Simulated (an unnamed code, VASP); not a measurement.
Two plane-wave programs on CsCl

The input POSCAR:

```
CsCl
1.0
    4.1230000000      0.0000000000      0.0000000000
    0.0000000000      4.1230000000      0.0000000000
    0.0000000000      0.0000000000      4.1230000000
Cs Cl
1 1
Direct
    0.0000000000      0.0000000000      0.0000000000
    0.5000000000      0.5000000000      0.5000000000
```

File INCAR.step1:

```
SYSTEM = CsCl
ALGO     = Normal         ! electronic algorithm
EDIFF    = 1E-5           ! SCF threshold, eV
EDIFFG   = -0.005         ! ionic threshold
ENCUT    = 550            ! plane-wave cutoff, eV
GGA      = PE             ! functional
GGA_COMPAT= .False.      
IBRION   = 2              ! ionic algorithm
ISIF     = 3              ! what is computed and relaxed
ISMEAR   = -1             ! smearing method
LASPH    = .True.         ! aspherical terms in the spheres
LCHARG   = .False.        ! write CHGCAR
LREAL    = .False.        ! projectors in reciprocal space
LWAVE    = .True.         ! write WAVECAR
NELM     = 120            ! most SCF steps
NELMIN   = 4            
NSW      = 100            ! ionic steps
PREC     = Accurate       ! precision mode
SIGMA    = 0.1            ! smearing width, eV
```

File INCAR.step2:

```
SYSTEM = CsCl
ALGO     = Normal         ! electronic algorithm
EDIFF    = 1E-7           ! SCF threshold, eV
EDIFFG   = -0.002         ! ionic threshold
ENCUT    = 550            ! plane-wave cutoff, eV
GGA_COMPAT= .False.      
IBRION   = 2              ! ionic algorithm
ISIF     = 3              ! what is computed and relaxed
ISMEAR   = -1             ! smearing method
ISTART   = 1            
LASPH    = .True.         ! aspherical terms in the spheres
LCHARG   = .False.        ! write CHGCAR
LMIXTAU  = .True.       
LREAL    = .False.        ! projectors in reciprocal space
LWAVE    = .False.        ! write WAVECAR
METAGGA  = R2SCAN         ! meta-GGA
NELM     = 120            ! most SCF steps
NELMIN   = 4            
NSW      = 100            ! ionic steps
PREC     = Accurate       ! precision mode
SIGMA    = 0.1            ! smearing width, eV
```

KPOINTS

```
k-points
0
Gamma
  10 10 10
  0 0 0
```

Input for the unnamed code:

```yaml
crystal:
  lattice:
    - [4.123, 0.0, 0.0]
    - [0.0, 4.123, 0.0]
    - [0.0, 0.0, 4.123]
  atoms:
    - { symbol: Cs, position: [0.0, 0.0, 0.0] }
    - { symbol: Cl, position: [0.5, 0.5, 0.5] }
kpoints:
  mp_grid: { grid: [10, 10, 10] }
scf:
  occupations: { method: fermi_dirac, width: 0.1 }
hamiltonian:
  xc: r2scan
  pseudopotentials: { kind: paw }
relax:
  f_tol: 0.002
  max_steps: 80
  cell: {}
output:
  forces: true
  stress: true
  write_density: true
  write_potential: true
  elf: true
  volumetric_format: npy
```

Alike in both runs: task relaxation of cell and atoms; functional r2SCAN; k mesh 10 × 10 × 10; occupations fermi-dirac, width 0.1 eV; no spin polarisation.

|  | VASP | unnamed code |
| --- | --- | --- |
| version | VASP 6.6.1 | unnamed code |
| potentials or method | VASP PAW PBE potentials, release 64 (Cs_sv, Cl) | PAW with the unnamed code's default frozen-core files, scalar-relativistic |
| plane-wave cutoff (eV) | 550 | 500 |
| valence electrons in the cell | 16 | 16 |

```csv
,VASP,unnamed code,unnamed code less VASP
"gap on the k mesh at the Fermi level, each at its own relaxed structure (eV)",5.91,5.91,+0.001
relaxed volume (Å³/atom),35.57,35.48,-0.088
relaxed length of the cell vector where the two differ most in proportion (Å),4.144,4.140,-0.0034
```

VASP's potentials were made for PBE, not for r2SCAN.

Spin-orbit coupling is off throughout.

Run times:

|  | unnamed code | VASP |
| --- | --- | --- |
| wall time | 24 s | not given |
| run on | 1 thread | 1 core |
| processor | Intel Xeon Platinum 8488C (Sapphire Rapids) | Intel Xeon 6975P-C (Granite Rapids) |
| launch command | `dft run input.yaml --threads 1 --pin off --max-ram 3072MiB --backend cpu --events-out ev --progress --plain --runs-dir out` | `mpirun -np 1 vasp_std > vasp.out` |

Each run was timed once on a shared host, so it is rough. The unnamed code's time covers its whole relaxation, of 4 steps. The unnamed code was a development build.
